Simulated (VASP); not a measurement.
Write the native input for VASP 6.6.1 that does the following.

| Quantity | Value |
| --- | --- |
| Task | single point |
| Functional | PBE |
| Potentials or basis | VASP PAW PBE potentials, release 64 (Ti_sv, O) |
| Cutoff | 600 eV |
| k mesh | 10 × 10 × 10 |
| Occupations | gaussian, width 0.02 eV |
| Spin | no spin polarisation |
| Dipole correction | no |
| Further INCAR settings | ALGO = Normal; EDIFF = 1e-06; NBANDS = 33 |

The structure of TiO2 lies in POSCAR:

```
TiO2
1.0
   -1.8900414710      1.8900414710      4.7496284471
    1.8900414710     -1.8900414710      4.7496284471
    1.8900414710      1.8900414710     -4.7496284471
Ti O
2 4
Direct
    0.0000000000      0.0000000000      0.0000000000
    0.7500000000      0.2500000000      0.5000000000
    0.2089565409      0.2089565409      0.0000000000
    0.9589565409      0.4589565409      0.5000000000
    0.5410434591      0.0410434591      0.5000000000
    0.7910434591      0.7910434591      0.0000000000
```

The input as run:

INCAR

```
  ALGO = Normal
  EDIFF = 1E-6
  ENCUT = 600
  GGA = PE
  GGA_COMPAT = False
  ISIF = 2
  ISMEAR = 0
  LASPH = True
  LCHARG = False
  LREAL = False
  LWAVE = False
  NBANDS = 33
  NELM = 120
  PREC = Accurate
  SIGMA = 0.02
```

KPOINTS

```
k-points
0
Gamma
  10 10 10
```

Potentials or basis: VASP PAW PBE potentials, release 64 (Ti_sv, O).

Run with:

```sh
$ cat potpaw_PBE.64/Ti_sv/POTCAR potpaw_PBE.64/O/POTCAR > POTCAR
$ mpirun -np 1 vasp_std > vasp.out
```

Results of the run:

| Item | Value |
| --- | --- |
| Pressure | 6.1 GPa |
| Largest force | 0.025 eV/Å |
| Band gap on the k mesh | 2.09 eV (least direct gap 2.45 eV) |

Caveat: the cell stands under pressure.

It took 23 min on 1 thread of Oxide Virtual Turin-like Processor (shared host), peak memory 0.43 GiB.
